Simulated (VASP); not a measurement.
# C in VASP: single point with PBEsol+D4

Aim: the single point of C with PBEsol+D4.

Everything below comes from runs of VASP 6.6.1. Logs are shortened: lines on timing, memory, paths and dates and some standing lists are left out, and cuts for length are marked.

## 1. The cell of the first run

The cell holds a slab with vacuum, 2 atoms: a = 2.457 Å, b = 2.457 Å, c = 23.021 Å, α = 90.00°, β = 90.00°, γ = 120.00°.

## 2. Single point, PBEsol+D4

Input file INCAR:

```
SYSTEM = C
ALGO     = Normal         ! electronic algorithm
DIPOL    = 0.5 0.5 0.701
EDIFF    = 1E-6           ! SCF threshold, eV
ENCUT    = 520            ! plane-wave cutoff, eV
GGA      = PS             ! functional
GGA_COMPAT= .FALSE.      
IDIPOL   = 3            
ISIF     = 2              ! what is computed and relaxed
ISMEAR   = 0              ! smearing method
IVDW     = 13             ! dispersion correction
LASPH    = .TRUE.         ! aspherical terms in the spheres
LCHARG   = .FALSE.        ! write CHGCAR
LDIPOL   = .TRUE.       
LREAL    = .FALSE.        ! projectors in reciprocal space
LWAVE    = .FALSE.        ! write WAVECAR
NBANDS   = 11             ! bands
NELM     = 120            ! most SCF steps
NELMDL   = -8           
PREC     = Accurate       ! precision mode
SIGMA    = 0.04           ! smearing width, eV
```

Input file KPOINTS:

```
k-points
0
G
  15 15 1
  0 0 0
```

Input file POSCAR:

```
C
1.0
    2.4568680386      0.0000000000      0.0000000000
   -1.2284340193      2.1277101352      0.0000000000
    0.0000000000      0.0000000000     23.0206405349
C
2
Direct
    0.0000000000      1.0000000000      0.7014326282
    0.6666666667      0.3333333333      0.7014969290
```

Potentials or basis: VASP PAW PBE potentials, release 64 (C).

Launch:

```console
cat potpaw_PBE.64/C/POTCAR > POTCAR
mpirun -np 1 vasp_std > vasp.out
```

OUTCAR:

```text
SYSTEM = C
   EDIFF = 1E-6
   ENCUT = 520
   GGA = PS
   ISIF = 2
   ISMEAR = 0
   IVDW = 13
   LASPH = .TRUE.
   LREAL = .FALSE.
   NELM = 120
   NELMDL = -8
   PREC = Accurate

 ion  position               nearest neighbor table
   1  0.000  0.000  0.701-   2 1.42   2 1.42   2 1.42
   2  0.667  0.333  0.701-   1 1.42   1 1.42   1 1.42

  LATTYP: Found a hexagonal cell.
 ALAT       =     2.4568680386
 C/A-ratio  =     9.3699133096

  Lattice vectors:

 A1 = (   2.4568680386,   0.0000000000,   0.0000000000)
 A2 = (  -1.2284340193,   2.1277101352,   0.0000000000)
 A3 = (   0.0000000000,   0.0000000000,  23.0206405349)

Analysis of symmetry for initial positions (statically):
=====================================================================
 Subroutine PRICEL returns:
 Original cell was already a primitive cell.

 Routine SETGRP: Setting up the symmetry group for a
 hexagonal supercell.

 Subroutine GETGRP returns: Found 12 space group operations
 (whereof  6 operations were pure point group operations)
 out of a pool of 24 trial point group operations.

The static configuration has the point symmetry C_3v.
 The point group associated with its full space group is D_3d.

Analysis of symmetry for dynamics (positions and initial velocities):
=====================================================================
 Subroutine PRICEL returns:
 Original cell was already a primitive cell.

 Routine SETGRP: Setting up the symmetry group for a
 hexagonal supercell.

 Subroutine GETGRP returns: Found 12 space group operations
 (whereof  6 operations were pure point group operations)
 out of a pool of 24 trial point group operations.

The dynamic configuration has the point symmetry C_3v.
 The point group associated with its full space group is D_3d.

 Subroutine INISYM returns: Found 12 space group operations
 (whereof  6 operations are pure point group operations),
 and found     1 'primitive' translations

----------------------------------------------------------------------------------------

                                     Primitive cell

  volume of cell :     120.3405

  direct lattice vectors                    reciprocal lattice vectors
     2.456868039  0.000000000  0.000000000     0.407022267  0.234994416  0.000000000
    -1.228434019  2.127710135  0.000000000     0.000000000  0.469988831  0.000000000
     0.000000000  0.000000000 23.020640535     0.000000000  0.000000000  0.043439278

  length of vectors
     2.456868039  2.456868039 23.020640535     0.469988831  0.469988831  0.043439278

  position of ions in fractional coordinates (direct lattice)
     0.000000000  0.000000000  0.701432628
     0.666666667  0.333333333  0.701496929

  ion indices of the primitive-cell ions
   primitive index   ion index
                 1           1
                 2           2

----------------------------------------------------------------------------------------

 KPOINTS: k-points

Automatic generation of k-mesh.
 Grid dimensions read from file:
 generate k-points for:   15   15    1

 Generating k-lattice:

  Cartesian coordinates                     Fractional coordinates (reciprocal lattice)
     0.027134818  0.015666294  0.000000000     0.066666667  0.000000000  0.000000000
     0.000000000  0.031332589  0.000000000     0.000000000  0.066666667  0.000000000
     0.000000000  0.000000000  0.043439278     0.000000000  0.000000000  1.000000000

  Length of vectors
     0.031332589  0.031332589  0.043439278

  Shift w.r.t. Gamma in fractional coordinates (k-lattice)
     0.000000000  0.000000000  0.000000000

 Subroutine IBZKPT returns following result:
 ===========================================

 Found     27 irreducible k-points:

 Following reciprocal coordinates:
            Coordinates               Weight
  0.000000  0.000000  0.000000      1.000000
  0.066667  0.000000  0.000000      6.000000
  0.133333  0.000000  0.000000      6.000000
  0.200000  0.000000  0.000000      6.000000
  0.266667  0.000000  0.000000      6.000000
  0.333333  0.000000  0.000000      6.000000
[... 16 lines left out ...]
  0.333333  0.200000  0.000000     12.000000
  0.400000  0.200000  0.000000      6.000000
 [... further k-points ...]
   k-points           NKPTS =     27   k-points in BZ     NKDIM =     27   number of bands    NBANDS=     11
   number of dos      NEDOS =    301   number of ions     NIONS =      2
   total plane-waves  NPLWV =  58320
   dimension x,y,z NGX =    18 NGY =   18 NGZ =  180
   dimension x,y,z NGXF=    36 NGYF=   36 NGZF=  360
   ions per type =               2
   NGX,Y,Z   is equivalent  to a cutoff of  12.18, 12.18, 13.00 a.u.
   NGXF,Y,Z  is equivalent  to a cutoff of  24.36, 24.36, 26.00 a.u.
 SYSTEM =  C
   PREC   = accura    normal or accurate (medium, high low for compatibility)
   ISTART =      0    job   : 0-new  1-cont  2-samecut
   ICHARG =      2    charge: 1-file 2-atom 10-const
   ISPIN  =      1    spin polarized calculation?
   LNONCOLLINEAR =      F non collinear calculations
   LSORBIT =      F    spin-orbit coupling
   LASPH  =      T    aspherical Exc in radial PAW
   ENCUT  =  520.0 eV  38.22 Ry    6.18 a.u.   4.57  4.57 42.80*2*pi/ulx,y,z
   NELM   =    120;   NELMIN=  2; NELMDL= -8     # of ELM steps
   EDIFF  = 0.1E-05   stopping-criterion for ELM
   LREAL  =      F    real-space projection
[... 7 lines left out ...]
   TEBEG  =    0.0;   TEEND  =   0.0 temperature during run
   PSTRESS=    0.0 pullay stress
   NELECT =       8.0000    total number of electrons
   NUPDOWN=      -1.0000    fix difference up-down
   EMIN   =  10.00;   EMAX   =-10.00  energy-range for DOS
   EFERMI =   0.00;   METHOD = LEGACY
   ISMEAR =     0;   SIGMA  =   0.04  broadening in eV -4-tet -1-fermi 0-gaus
   EFERMI_NEDOS =   21; number of points for ismear=-14 and -15
   IALGO  =     38    algorithm
   IMIX   =      4    mixing-type and parameters
     AMIX     =   0.40;   BMIX     =  1.00
     AMIX_MAG =   1.60;   BMIX_MAG =  1.00
  volume/ion in A,a.u.               =      60.17       406.05
  Fermi-wavevector in a.u.,A,eV,Ry     =   0.663184  1.253237  5.984025  0.439813
  Thomas-Fermi vector in A             =   1.736485
   LORBIT       =      0    0 simple, 1 ext, 2 COOP (PROOUT), +10 PAW based schemes
   GGA     = PS    functional components
   LHFCALC =     F    Hartree Fock is set to
   AEXX    =    0.0000 exact exchange contribution
   IVDW    =    13    specifies the selected vdW correction
   LEPSILON=     F    determine dielectric tensor
   LRPA    =     F    only Hartree local field effects (RPA)
 non-spin polarized calculation
 Gauss-broadening in eV      SIGMA  =   0.04
  energy-cutoff  :      520.00
  volume of cell :      120.34
 maximum number of plane-waves:      3288
   NGX =  9   NGY =  9   NGZ = 85

 dipolmoment           0.000000      0.000000     -0.000000 electrons x Angstroem

 number of electron       7.9999997 magnetization

 dipolmoment           0.000000      0.000000      0.000001 electrons x Angstroem

 Free energy of the ion-electron system (eV)
  ---------------------------------------------------
  ext. energy  EPLUGINS =         0.00000000
  ---------------------------------------------------
  free energy    TOTEN  =       -19.28035749 eV

  energy without entropy =      -19.27995629  energy(sigma->0) =      -19.28015689

 E-fermi :  -2.9841     XC(G=0):  -1.8848

 val. band max:       -2.9840572036   @ k =   0.3333   0.3333   0.0000
 cond. band min:      -2.9840571841   @ k =   0.3333   0.3333   0.0000
 fundamental gap:      0.0000000194
 Fermi energy:        -2.9840571939

 k-point     1 :       0.0000    0.0000    0.0000
  band No.  band energies     occupation
      1     -22.5575      2.00000
      2     -10.7080      2.00000
      3      -5.9859      2.00000
      4      -5.9859      2.00000
      5       0.3861      0.00000
      6       1.1674      0.00000
      7       1.4098      0.00000
      8       2.0675      0.00000
      9       2.4173      0.00000
     10       3.6306      0.00000
     11       4.0885      0.00000

 k-point     2 :       0.0667    0.0000    0.0000
  band No.  band energies     occupation
      1     -22.4517      2.00000
      2     -10.5810      2.00000
      3      -6.4118      2.00000
      4      -6.2125      2.00000
      5       0.5294      0.00000
      6       1.3132      0.00000
      7       1.5572      0.00000
      8       2.2139      0.00000
      9       2.5633      0.00000
     10       3.7759      0.00000
     11       4.2323      0.00000

 k-point     3 :       0.1333    0.0000    0.0000
  band No.  band energies     occupation
      1     -22.1351      2.00000
      2     -10.2023      2.00000
      3      -7.5446      2.00000
      4      -6.7859      2.00000
      5       0.9592      0.00000
      6       1.7500      0.00000
      7       1.9993      0.00000
      8       2.6527      0.00000
      9       3.0016      0.00000
     10       4.2112      0.00000
     11       4.6619      0.00000
[... 267 lines left out ...]
 k-point    23 :       0.3333    0.2000    0.0000
  band No.  band energies     occupation
      1     -17.5880      2.00000
      2     -14.6371      2.00000
      3     -11.7423      2.00000
      4      -5.1627      2.00000
      5      -0.9342      0.00000
      6       7.3095      0.00000
      7       7.8113      0.00000
      8       8.0075      0.00000
      9       8.6299      0.00000
     10       8.9563      0.00000
     11       9.5622      0.00000

 k-point    24 :       0.4000    0.2000    0.0000
  band No.  band energies     occupation
      1     -16.6243      2.00000
      2     -15.7131      2.00000
      3     -11.8739      2.00000
      4      -4.5014      2.00000
      5      -1.6857      0.00000
      6       7.9309      0.00000
      7       8.3296      0.00000
      8       9.0651      0.00000
      9       9.2753      0.00000
     10      10.3323      0.00000
     11      10.6813      0.00000

 [... further k-points ...]

------------------------ aborting loop because EDIFF is reached ----------------------------------------

 vacuum level on the upper side and lower side of the slab       (xc-potential included)        -0.010        -0.010

  DFT-D4 for vdW energy calculation

  Edisp (eV):   -0.09776

  FORCE on cell =-STRESS in cart. coord.  units (eV):
  Direction    XX          YY          ZZ          XY          YZ          ZX
  --------------------------------------------------------------------------------------
  -------------------------------------------------------------------------------------
  Total       0.12535     0.12535    -0.01056     0.00000     0.00000     0.00000
  in kB       1.66892     1.66892    -0.14064     0.00000     0.00000     0.00000
  external pressure =        1.07 kB  Pullay stress =        0.00 kB

 VOLUME and BASIS-vectors are now :
 -----------------------------------------------------------------------------
  energy-cutoff  :      520.00
  volume of cell :      120.34
      direct lattice vectors                 reciprocal lattice vectors
     2.456868039  0.000000000  0.000000000     0.407022267  0.234994416  0.000000000
    -1.228434019  2.127710135  0.000000000     0.000000000  0.469988831  0.000000000
     0.000000000  0.000000000 23.020640535     0.000000000  0.000000000  0.043439278

 POSITION                                       TOTAL-FORCE (eV/Angst)
 -----------------------------------------------------------------------------------
      0.00000      0.00000     16.14743        -0.000000      0.000000      0.025026
      1.22843      0.70924     16.14891         0.000000     -0.000000     -0.025026
 -----------------------------------------------------------------------------------
    total drift:                               -0.000000      0.000000      0.000005

  FREE ENERGIE OF THE ION-ELECTRON SYSTEM (eV)
  ---------------------------------------------------
  free  energy   TOTEN  =       -19.3781137342 eV

  energy  without entropy=      -19.3777125327  energy(sigma->0) =      -19.37791313

 vacuum level on the upper side and lower side of the slab         1.305         1.305
```

Run time: 90 s. Hardware: 1 thread of Intel Xeon 8481C, shared host; peak memory 0.22 GiB.

What came out:

| Quantity | Value |
| --- | --- |
| Free energy | -19.3781 eV |
| Largest force | 0.025 eV/Å |
| Band gap on the k mesh | zero (filled and empty bands touch) |
| Dispersion energy per atom | -0.049 eV |

Forces on the atoms (eV/Å):
```
C    0.000  0.000  0.025
C    0.000  0.000 -0.025
```

Caveat: the PAW data sets were made with another functional, which shifts forces and pressure a little.
